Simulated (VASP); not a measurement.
# AlAs in VASP: a series of runs, part 2 of 2

VASP 6.6.1. The steps go on from the part before.

**3. Single point, PBE+D3(BJ) (layers slid over each other)**

INCAR reads:

```
PREC = Accurate
ENCUT = 400
EDIFF = 1E-6
ISMEAR = 0
SIGMA = 0.05
LREAL = F
LASPH = T
NELM = 120
ALGO = Normal
ISIF = 2
LWAVE = F
LCHARG = F
LDIPOL = T
IDIPOL = 3
DIPOL = 0.5 0.5 0.372
GGA = PE
IVDW = 12
NBANDS = 16
GGA_COMPAT = F
NELMDL = -8
```

KPOINTS reads:

```
Automatic mesh
0
Gamma
  9 9 1
```

POSCAR reads:

```
AlAs
1.0
    4.0381638196      0.0000000000      0.0000000000
   -2.0190819098      3.4971524524      0.0000000000
    0.0000000000      0.0000000000     18.4172774201
Al As
2 2
Direct
    0.3333333333      0.6666666667      0.2692384220
    0.7777777778      0.2222222222      0.4999260863
    0.6666666667      0.3333333333      0.2443357885
    0.4444444444      0.5555555556      0.4750234527
```

Potentials or basis: VASP PAW PBE potentials, release 64 (Al, As).

Command:

```bash
$ cat potpaw_PBE.64/Al/POTCAR potpaw_PBE.64/As/POTCAR > POTCAR
$ mpirun -np 1 vasp_std > vasp.out
```

OUTCAR:

```text
PREC = Accurate
   ENCUT = 400
   EDIFF = 1E-6
   ISMEAR = 0
   LREAL = F
   LASPH = T
   NELM = 120
   ISIF = 2
   GGA = PE
   IVDW = 12
   NELMDL = -8
 IVDW          = 12

 ion  position               nearest neighbor table
   1  0.333  0.667  0.269-   3 2.38   3 2.38   3 2.38
   2  0.778  0.222  0.500-   4 2.38   4 2.38   4 2.38
   3  0.667  0.333  0.244-   1 2.38   1 2.38   1 2.38
   4  0.444  0.556  0.475-   2 2.38   2 2.38   2 2.38

  LATTYP: Found a hexagonal cell.
 ALAT       =     4.0381638196
 C/A-ratio  =     4.5608049210

  Lattice vectors:

 A1 = (   4.0381638196,   0.0000000000,   0.0000000000)
 A2 = (  -2.0190819098,   3.4971524524,   0.0000000000)
 A3 = (   0.0000000000,   0.0000000000,  18.4172774201)

Analysis of symmetry for initial positions (statically):
=====================================================================
 Subroutine PRICEL returns:
 Original cell was already a primitive cell.

 Routine SETGRP: Setting up the symmetry group for a
 hexagonal supercell.

 Subroutine GETGRP returns: Found  2 space group operations
 (whereof  2 operations were pure point group operations)
 out of a pool of 24 trial point group operations.

The static configuration has the point symmetry C_1h.

Analysis of symmetry for dynamics (positions and initial velocities):
=====================================================================
 Subroutine PRICEL returns:
 Original cell was already a primitive cell.

 Routine SETGRP: Setting up the symmetry group for a
 hexagonal supercell.

 Subroutine GETGRP returns: Found  2 space group operations
 (whereof  2 operations were pure point group operations)
 out of a pool of 24 trial point group operations.

The dynamic configuration has the point symmetry C_1h.

 Subroutine INISYM returns: Found  2 space group operations
 (whereof  2 operations are pure point group operations),
 and found     1 'primitive' translations

----------------------------------------------------------------------------------------

                                     Primitive cell

  volume of cell :     260.0902

  direct lattice vectors                    reciprocal lattice vectors
     4.038163820  0.000000000  0.000000000     0.247637304  0.142973464  0.000000000
    -2.019081910  3.497152452  0.000000000     0.000000000  0.285946928  0.000000000
     0.000000000  0.000000000 18.417277420     0.000000000  0.000000000  0.054296842

  length of vectors
     4.038163820  4.038163820 18.417277420     0.285946928  0.285946928  0.054296842

  position of ions in fractional coordinates (direct lattice)
     0.333333333  0.666666667  0.269238422
     0.777777778  0.222222222  0.499926086
     0.666666667  0.333333333  0.244335789
     0.444444444  0.555555556  0.475023453

  ion indices of the primitive-cell ions
   primitive index   ion index
                 1           1
                 2           2
                 3           3
                 4           4

----------------------------------------------------------------------------------------

 KPOINTS: Automatic mesh

Automatic generation of k-mesh.
[... 28 lines left out ...]
  0.333333  0.000000  0.000000      4.000000
[... 16 lines left out ...]
 -0.222222 -0.444444  0.000000      4.000000
  0.444444  0.333333  0.000000      4.000000
   k-points           NKPTS =     25   k-points in BZ     NKDIM =     25   number of bands    NBANDS=     16
   number of dos      NEDOS =    301   number of ions     NIONS =      4
   total plane-waves  NPLWV =  94080
   dimension x,y,z NGX =    28 NGY =   28 NGZ =  120
   dimension x,y,z NGXF=    56 NGYF=   56 NGZF=  240
   ions per type =               2   2
   NGX,Y,Z   is equivalent  to a cutoff of  11.53, 11.53, 10.83 a.u.
   NGXF,Y,Z  is equivalent  to a cutoff of  23.05, 23.05, 21.66 a.u.
 SYSTEM =  unknown system
   PREC   = accura    normal or accurate (medium, high low for compatibility)
   ISTART =      0    job   : 0-new  1-cont  2-samecut
   ICHARG =      2    charge: 1-file 2-atom 10-const
   ISPIN  =      1    spin polarized calculation?
   LNONCOLLINEAR =      F non collinear calculations
   LSORBIT =      F    spin-orbit coupling
   LASPH  =      T    aspherical Exc in radial PAW
   ENCUT  =  400.0 eV  29.40 Ry    5.42 a.u.   6.59  6.59 30.03*2*pi/ulx,y,z
   NELM   =    120;   NELMIN=  2; NELMDL= -8     # of ELM steps
   EDIFF  = 0.1E-05   stopping-criterion for ELM
   LREAL  =      F    real-space projection
   EDIFFG = 0.1E-04   stopping-criterion for IOM
   NSW    =      0    number of steps for IOM
   IBRION =     -1    ionic relax: 0-MD 1-quasi-New 2-CG
   NFREE  =      0    steps in history (QN), initial steepest desc. (CG)
   ISIF   =      2    stress and relaxation
   ISYM   =      2    0-nonsym 1-usesym 2-fastsym
   POTIM  = 0.5000    time-step for ionic-motion
   TEBEG  =    0.0;   TEEND  =   0.0 temperature during run
   PSTRESS=    0.0 pullay stress
   NELECT =      16.0000    total number of electrons
   NUPDOWN=      -1.0000    fix difference up-down
   EMIN   =  10.00;   EMAX   =-10.00  energy-range for DOS
   EFERMI =   0.00;   METHOD = LEGACY
   ISMEAR =     0;   SIGMA  =   0.05  broadening in eV -4-tet -1-fermi 0-gaus
   EFERMI_NEDOS =   21; number of points for ismear=-14 and -15
   IALGO  =     38    algorithm
   IMIX   =      4    mixing-type and parameters
     AMIX     =   0.40;   BMIX     =  1.00
     AMIX_MAG =   1.60;   BMIX_MAG =  1.00
  volume/ion in A,a.u.               =      65.02       438.79
  Fermi-wavevector in a.u.,A,eV,Ry     =   0.646259  1.221253  5.682489  0.417651
  Thomas-Fermi vector in A             =   1.714184
   LORBIT       =      0    0 simple, 1 ext, 2 COOP (PROOUT), +10 PAW based schemes
   GGA     = PE    functional components
   LHFCALC =     F    Hartree Fock is set to
   AEXX    =    0.0000 exact exchange contribution
   IVDW    =    12    specifies the selected vdW correction
   LEPSILON=     F    determine dielectric tensor
   LRPA    =     F    only Hartree local field effects (RPA)
 non-spin polarized calculation
 Gauss-broadening in eV      SIGMA  =   0.05
  energy-cutoff  :      400.00
  volume of cell :      260.09
 maximum number of plane-waves:      4789
   NGX = 13   NGY = 13   NGZ = 61

 number of electron      16.0000000 magnetization

 dipolmoment           0.000000      0.000000     -0.140751 electrons x Angstroem

 Free energy of the ion-electron system (eV)
  ---------------------------------------------------
  ext. energy  EPLUGINS =         0.00000000
  ---------------------------------------------------
  free energy    TOTEN  =       -16.81157398 eV

  energy without entropy =      -16.81157398  energy(sigma->0) =      -16.81157398

 E-fermi :  -1.3760     XC(G=0):  -4.0904

 val. band max:       -1.6248429395   @ k =   0.3333   0.3333   0.0000
 cond. band min:      -0.7134576267   @ k =   0.0000   0.0000   0.0000
 fundamental gap:      0.9113853128
 Fermi energy:        -1.3760473973

 k-point     1 :       0.0000    0.0000    0.0000
  band No.  band energies     occupation
      1     -13.4630      2.00000
      2     -12.4577      2.00000
      3      -4.8887      2.00000
      4      -3.4495      2.00000
      5      -3.1104      2.00000
      6      -3.1102      2.00000
[... 433 lines left out ...]
      3      -7.4718      2.00000
      4      -6.4938      2.00000
      5      -5.4139      2.00000
      6      -4.4156      2.00000
[... 8 lines left out ...]
     15       4.2397      0.00000
     16       4.8482      0.00000

 [... further k-points ...]

------------------------ aborting loop because EDIFF is reached ----------------------------------------

 vacuum level on the upper side and lower side of the slab       (xc-potential included)        -0.889         0.852

 Edisp (eV)   -0.70793

 E8    (eV) :    -0.3175

  FORCE on cell =-STRESS in cart. coord.  units (eV):
  Direction    XX          YY          ZZ          XY          YZ          ZX
  --------------------------------------------------------------------------------------
  -------------------------------------------------------------------------------------
  Total       0.16886     0.05923    -0.76251    -0.09494     0.13768    -0.23847
  in kB       1.04021     0.36488    -4.69711    -0.58486     0.84811    -1.46897
  external pressure =       -1.10 kB  Pullay stress =        0.00 kB

 VOLUME and BASIS-vectors are now :
 -----------------------------------------------------------------------------
  energy-cutoff  :      400.00
  volume of cell :      260.09
      direct lattice vectors                 reciprocal lattice vectors
     4.038163820  0.000000000  0.000000000     0.247637304  0.142973464  0.000000000
    -2.019081910  3.497152452  0.000000000     0.000000000  0.285946928  0.000000000
     0.000000000  0.000000000 18.417277420     0.000000000  0.000000000  0.054296842

 POSITION                                       TOTAL-FORCE (eV/Angst)
 -----------------------------------------------------------------------------------
     -0.00000      2.33143      4.95864         0.011283     -0.006514      0.181266
      2.69211      0.77714      9.20728         0.007259     -0.004191     -0.070345
      2.01908      1.16572      4.50000         0.046792     -0.027015      0.006357
      0.67303      1.94286      8.74864        -0.065334      0.037720     -0.117278
 -----------------------------------------------------------------------------------
    total drift:                               -0.000058      0.000033     -0.000089

  FREE ENERGIE OF THE ION-ELECTRON SYSTEM (eV)
  ---------------------------------------------------
  free  energy   TOTEN  =       -17.5194990072 eV

  energy  without entropy=      -17.5194990072  energy(sigma->0) =      -17.51949901

 vacuum level on the upper side and lower side of the slab         2.184         4.009
```

Wall time 2.7 min (1 thread of Intel Xeon 8481C, shared host); peak memory 0.31 GiB.

Results:

| Quantity | Value |
| --- | --- |
| Free energy | -17.5195 eV |
| Largest force | 0.182 eV/Å |
| Band gap on the k mesh | 0.91 eV (least direct gap 1.19 eV) |
| Dispersion energy per atom | -0.177 eV |

Forces on the atoms (eV/Å):
```
Al   0.011 -0.007  0.181
Al   0.007 -0.004 -0.070
As   0.047 -0.027  0.006
As  -0.065  0.038 -0.117
```

Caveat: the cell differs from its parent crystal (layers slid over each other).

**4. Single point, PBE+D3(BJ) (layers slid over each other)**

INCAR reads:

```
SYSTEM = AlAs
PREC     = Accurate       ! precision mode
ENCUT    = 400            ! plane-wave cutoff, eV
EDIFF    = 1E-6           ! SCF threshold, eV
ISMEAR   = 0              ! smearing method
SIGMA    = 0.05           ! smearing width, eV
LREAL    = .FALSE.        ! projectors in reciprocal space
LASPH    = .TRUE.         ! aspherical terms in the spheres
NELM     = 120            ! most SCF steps
ALGO     = Normal         ! electronic algorithm
ISIF     = 2              ! what is computed and relaxed
LWAVE    = .FALSE.        ! write WAVECAR
LCHARG   = .FALSE.        ! write CHGCAR
LDIPOL   = .TRUE.       
IDIPOL   = 3            
DIPOL    = 0.5 0.5 0.365
GGA      = PE             ! functional
IVDW     = 12             ! dispersion correction
NBANDS   = 16             ! bands
GGA_COMPAT= .FALSE.      
NELMDL   = -8
```

KPOINTS reads:

```
regular mesh
0
G
  9 9 1
  0 0 0
```

POSCAR reads:

```
AlAs
1.0
    4.0381638196      0.0000000000      0.0000000000
   -2.0190819098      3.4971524524      0.0000000000
    0.0000000000      0.0000000000     18.4172774201
Al As
2 2
Direct
    0.3333333333      0.6666666667      0.2692384220
    0.7777777778      0.2222222222      0.4863518758
    0.6666666667      0.3333333333      0.2443357885
    0.4444444444      0.5555555556      0.4614492423
```

Potentials or basis: VASP PAW PBE potentials, release 64 (Al, As).

Command:

```bash
$ cat potpaw_PBE.64/Al/POTCAR potpaw_PBE.64/As/POTCAR > POTCAR
$ mpirun -np 1 vasp_std > vasp.out
```

OUTCAR:

```text
SYSTEM = AlAs
   PREC = Accurate
   ENCUT = 400
   EDIFF = 1E-6
   ISMEAR = 0
   LREAL = .FALSE.
   LASPH = .TRUE.
   NELM = 120
   ISIF = 2
   GGA = PE
   IVDW = 12
   NELMDL = -8
 IVDW          = 12

 ion  position               nearest neighbor table
   1  0.333  0.667  0.269-   3 2.38   3 2.38   3 2.38
   2  0.778  0.222  0.486-   4 2.38   4 2.38   4 2.38
   3  0.667  0.333  0.244-   1 2.38   1 2.38   1 2.38
   4  0.444  0.556  0.461-   2 2.38   2 2.38   2 2.38

[... 663 lines left out ...]
  Direction    XX          YY          ZZ          XY          YZ          ZX
  --------------------------------------------------------------------------------------
  -------------------------------------------------------------------------------------
  Total       0.27163     0.08708    -0.78871    -0.15983     0.21405    -0.37075
  in kB       1.67325     0.53640    -4.85851    -0.98454     1.31858    -2.28385
  external pressure =       -0.88 kB  Pullay stress =        0.00 kB

 VOLUME and BASIS-vectors are now :
 -----------------------------------------------------------------------------
  energy-cutoff  :      400.00
  volume of cell :      260.09
      direct lattice vectors                 reciprocal lattice vectors
     4.038163820  0.000000000  0.000000000     0.247637304  0.142973464  0.000000000
    -2.019081910  3.497152452  0.000000000     0.000000000  0.285946928  0.000000000
     0.000000000  0.000000000 18.417277420     0.000000000  0.000000000  0.054296842

 POSITION                                       TOTAL-FORCE (eV/Angst)
 -----------------------------------------------------------------------------------
     -0.00000      2.33143      4.95864         0.016058     -0.009271      0.238528
      2.69211      0.77714      8.95728         0.012527     -0.007233     -0.080939
      2.01908      1.16572      4.50000         0.079922     -0.046143     -0.027135
      0.67303      1.94286      8.49864        -0.108508      0.062647     -0.130454
 -----------------------------------------------------------------------------------
    total drift:                               -0.000111      0.000064      0.000086

  FREE ENERGIE OF THE ION-ELECTRON SYSTEM (eV)
  ---------------------------------------------------
  free  energy   TOTEN  =       -17.5694935306 eV

  energy  without entropy=      -17.5694935306  energy(sigma->0) =      -17.56949353

 vacuum level on the upper side and lower side of the slab         2.186         4.033
```

OSZICAR:

```text
N       E                     dE             d eps       ncg     rms          rms(c)
DAV:   1     0.629590834208E+02    0.62959E+02   -0.41583E+03   800   0.567E+02
DAV:   2    -0.101102301980E+02   -0.73069E+02   -0.66502E+02  1128   0.112E+02
DAV:   3    -0.175124930658E+02   -0.74023E+01   -0.73162E+01  1096   0.381E+01
[... 17 lines left out ...]
DAV:  21    -0.168302426494E+02   -0.25740E-04   -0.15877E-06   936   0.394E-03    0.133E-03
DAV:  22    -0.168302590442E+02   -0.16395E-04   -0.67849E-07   936   0.251E-03    0.538E-04
DAV:  23    -0.168302620356E+02   -0.29914E-05   -0.13810E-07   728   0.115E-03    0.281E-04
DAV:  24    -0.168302633686E+02   -0.13329E-05   -0.87772E-08   824   0.768E-04    0.206E-04
DAV:  25    -0.168302635685E+02   -0.19992E-06   -0.18625E-08   872   0.359E-04
   1 F= -.17569494E+02 E0= -.17569494E+02  d E =-.449064E-12
```

It took 3 min on 1 thread of Intel Xeon 8481C, shared host; peak memory 0.32 GiB.

Results:

```yaml
Free_energy: -17.5695 eV
Largest_force: 0.239 eV/Å
Band_gap_on_the_k_mesh: 0.93 eV (least direct gap 1.06 eV)
Dispersion_energy_per_atom: -0.185 eV
```

Forces in eV/Å, atoms in the order of the input:
```
Al   0.016 -0.009  0.239
Al   0.013 -0.007 -0.081
As   0.080 -0.046 -0.027
As  -0.109  0.063 -0.130
```

Caveat: the cell differs from its parent crystal (layers slid over each other).

**5. Single point, PBE+D3(BJ) (layers slid over each other)**

INCAR reads:

```
ALGO = Normal
DIPOL = 0.5 0.5 0.365
EDIFF = 1E-6
ENCUT = 400
GGA = PE
GGA_COMPAT = False
IDIPOL = 3
ISIF = 2
ISMEAR = 0
IVDW = 12
LASPH = True
LCHARG = True
LDIPOL = True
LELF = True
LREAL = False
LVACPOTAV = True
LVHAR = True
LWAVE = False
NBANDS = 16
NELM = 120
NELMDL = -8
PREC = Accurate
SIGMA = 0.05
```

KPOINTS reads:

```
k-points
0
Gamma
  9 9 1
```

POSCAR reads:

```
AlAs
1.0
    4.0381638196      0.0000000000      0.0000000000
   -2.0190819098      3.4971524524      0.0000000000
    0.0000000000      0.0000000000     18.4172774201
Al As
2 2
Direct
    0.3333333333      0.6666666667      0.2692384220
    0.8888888889      0.1111111111      0.4863518758
    0.6666666667      0.3333333333      0.2443357885
    0.5555555556      0.4444444444      0.4614492423
```

Command:

```bash
$ cat potpaw_PBE.64/Al/POTCAR potpaw_PBE.64/As/POTCAR > POTCAR
$ mpirun -np 1 vasp_std > vasp.out
```

It used 110 s of CPU time on 1 thread of Intel Xeon 8481C (shared host).

It converged, with:

| Quantity | Value |
| --- | --- |
| Free energy | -17.4670 eV |
| Largest force | 0.168 eV/Å |
| Band gap on the k mesh | 0.87 eV (least direct gap 1.08 eV) |
| Dispersion energy per atom | -0.185 eV |

Forces in eV/Å, atoms in the order of the input:
```
Al   0.005 -0.003  0.096
Al   0.026 -0.015  0.057
As   0.106 -0.061 -0.095
As  -0.137  0.079 -0.058
```

Levels at points of the mesh, in eV from the valence-band top:
```csv
k point,band 4,band 5,band 6,band 7,band 8,band 9,band 10,band 11,band 12,band 13
"(0.00, 0.00, 0.00)",-1.87,-1.50,-1.49,-0.70,-0.70,0.87,1.79,2.87,3.80,3.80
```

Caveat: the cell differs from its parent crystal (layers slid over each other).

**6. Single point, PBE+D3(BJ) (layers slid over each other)**

INCAR reads:

```
PREC = Accurate
ENCUT = 400
EDIFF = 1E-6
ISMEAR = 0
SIGMA = 0.05
LREAL = False
LASPH = True
NELM = 120
ALGO = Normal
ISIF = 2
LWAVE = False
LCHARG = True
LDIPOL = True
IDIPOL = 3
DIPOL = 0.5 0.5 0.380
GGA = PE
IVDW = 12
LELF = True
LVHAR = True
LVACPOTAV = True
NBANDS = 16
GGA_COMPAT = False
NELMDL = -8
```

KPOINTS reads:

```
regular mesh
0
Gamma
  9 9 1
```

POSCAR reads:

```
AlAs
1.0
    4.0381638196      0.0000000000      0.0000000000
   -2.0190819098      3.4971524524      0.0000000000
    0.0000000000      0.0000000000     18.4172774201
Al As
2 2
Direct
    0.3333333333      0.6666666667      0.2692384220
    1.1111111111     -0.1111111111      0.5151292020
    0.6666666667      0.3333333333      0.2443357885
    0.7777777778      0.2222222222      0.4902265685
```

Potentials or basis: VASP PAW PBE potentials, release 64 (Al, As).

Command:

```bash
$ cat potpaw_PBE.64/Al/POTCAR potpaw_PBE.64/As/POTCAR > POTCAR
$ mpirun -np 1 vasp_std > vasp.out
```

Run time: 2.1 min. Hardware: 1 thread of Intel Xeon 8481C, shared host; peak memory 0.32 GiB.

The run converged. Its results:

```
Free energy                : -17.4339 eV
Largest force              : 0.090 eV/Å
Band gap on the k mesh     : 0.95 eV (least direct gap 1.26 eV)
Dispersion energy per atom : -0.169 eV
```

Forces on the atoms (eV/Å):
```
Al   0.011 -0.006  0.073
Al  -0.016  0.009  0.000
As  -0.035  0.020  0.005
As   0.040 -0.023 -0.077
```

Levels at points of the mesh, in eV from the valence-band top:
```tsv
k point	band 6	band 7	band 8	band 9	band 10	band 11
(0.00, 0.00, 0.00)	-1.36	-0.59	-0.59	0.95	1.83	2.93
```

Caveat: the cell differs from its parent crystal (layers slid over each other).

**7. Overview**

| cell | gap on the mesh (eV) | largest force (eV/Å) |
| --- | --- | --- |
| as given, atomic positions A | 0.92 | 0.14 |
| as given, atomic positions B | 0.91 | 0.18 |
| as given, atomic positions C | 0.93 | 0.24 |
| as given, atomic positions D | 0.87 | 0.17 |
| as given, atomic positions E | 0.95 | 0.09 |

Alike in all rows: task single point; level PBE+D3(BJ); potentials or basis VASP PAW PBE potentials, release 64 (Al, As); no spin polarisation; k mesh 9 × 9 × 1; cutoff (eV) 400; smearing gaussian 0.05 eV.

Absolute energies hang on the potentials; compare differences alone.
